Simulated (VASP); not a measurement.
Wanted: the native input for a VASP 6.6.1 run.

```yaml
Task: single point
Functional: PBE
Potentials_or_basis: VASP PAW PBE potentials, release 64 (Nb_sv)
Cutoff: 520 eV
k_mesh: 11 × 11 × 11
Occupations: fermi-dirac, width 0.08 eV
Spin: no spin polarisation
Dipole_correction: no
Further_INCAR_settings: ALGO = Normal; EDIFF = 1e-06; NBANDS = 20
```

The structure of Nb lies in POSCAR:

```
Nb
1.0
    0.0000000000      2.8964859725      2.8964859725
    2.8964859725      0.0000000000      2.8964859725
    2.8964859725      2.8964859725      0.0000000000
Nb
2
Direct
    0.0000000000      0.0000000000      0.0000000000
    0.2500000000      0.2500000000      0.2500000000
```

This isn't the form of Nb at room conditions, which is bcc.

The input as run:

INCAR

```
SYSTEM = Nb
ALGO = Normal
EDIFF = 1E-6
ENCUT = 520
GGA = PE
ISIF = 2
ISMEAR = -1
LASPH = .True.
LCHARG = .True.
LELF = .True.
LREAL = .False.
LVHAR = .True.
LWAVE = .False.
NBANDS = 20
NELM = 80
PREC = Accurate
SIGMA = 0.08
```

KPOINTS

```
k-points
0
Gamma
  11 11 11
  0 0 0
```

Potentials or basis: VASP PAW PBE potentials, release 64 (Nb_sv).

Command:

```sh
$ cat potpaw_PBE.64/Nb_sv/POTCAR > POTCAR
$ mpirun -np 1 vasp_std > vasp.out
```

It gave:

```
Pressure               : 4.6 GPa
Band gap on the k mesh : zero (bands 13 and 14 overlap by 1.30 eV)
```

Caveat: the cell stands under pressure.

Wall time 83 s on 1 thread of Intel Xeon 8259CL (shared host), peak memory 0.19 GiB.
